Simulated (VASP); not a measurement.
# Sb3Au: electric field gradients with LDA

Sb3Au:

```
Sb Au
1.0
    -3.07040    3.07040    3.04000
     3.07040   -3.07040    3.04000
     3.07040    3.07040   -3.04000
Sb Au
3 1
Direct
  0.00000 0.50000 0.50000
  0.50000 0.00000 0.50000
  0.50000 0.50000 0.00000
  0.00000 0.00000 0.00000
```

This cell differs from its parent crystal: equal xx and yy strain of +1 %.

```json
{
  "Program": "VASP 6.6.1",
  "Task": "electric field gradients",
  "Functional": "LDA",
  "Potentials or basis": "VASP PAW LDA potentials, release 64 (Sb, Au)",
  "Cutoff": "400 eV",
  "k mesh": "10 × 10 × 10",
  "Occupations": "fermi-dirac, width 0.05 eV",
  "Spin": "no spin polarisation",
  "Dipole correction": "no",
  "Further INCAR settings": "ALGO = Normal; EDIFF = 1e-08; NBANDS = 21"
}
```

```
Pressure                                : -8.5 GPa
Band gap on the k mesh                  : zero (bands 13 and 14 overlap by 2.58 eV)
Largest electric field gradient by atom : Sb -1.3, -12.2 (each value once); Au -10.5 V/Å²
```

Stress tensor (GPa, compression positive):
```
-8.71  0.00  0.00
 0.00 -8.71  0.00
 0.00  0.00 -8.08
```

Levels at points of the mesh, in eV from the Fermi level:
```tsv
k point	band 9	band 10	band 11	band 12	band 13	band 14	band 15	band 16	band 17	band 18
(0.00, 0.00, 0.00)	-3.36	-3.23	-3.23	-1.34	-1.31	-1.31	-1.07	3.84	3.88	3.88
(0.50, 0.00, 0.00)	-2.95	-2.68	-1.92	-0.42	-0.09	0.10	0.93	2.41	4.54	4.66
(0.50, 0.50, 0.00)	-2.91	-2.74	-1.93	-0.47	-0.14	0.05	0.84	2.38	4.49	4.66
(0.50, 0.50, 0.50)	-3.60	-3.39	-3.39	-0.14	-0.09	-0.05	-0.05	5.67	5.67	5.91
```

Electric field gradients, principal values (V/Å²):
| atom | least | middle | greatest (by size) |
| --- | --- | --- | --- |
| 1 Sb | 0.360 | 0.971 | -1.331 |
| 2 Sb | 0.360 | 0.971 | -1.331 |
| 3 Sb | 6.090 | 6.090 | -12.179 |
| 4 Au | 5.256 | 5.258 | -10.513 |

Wall time 4.1 min on 1 thread of Intel Xeon 8259CL, on a shared host, peak memory 0.28 GiB.

Caveat: the cell differs from its parent crystal (equal xx and yy strain of +1 %); the cell stands under tension; without QUAD_EFG the Cq values of the log hold for a quadrupole moment of 1 mb, not for the nuclei; spin-orbit coupling is left out, which moves the levels of the heavy elements.
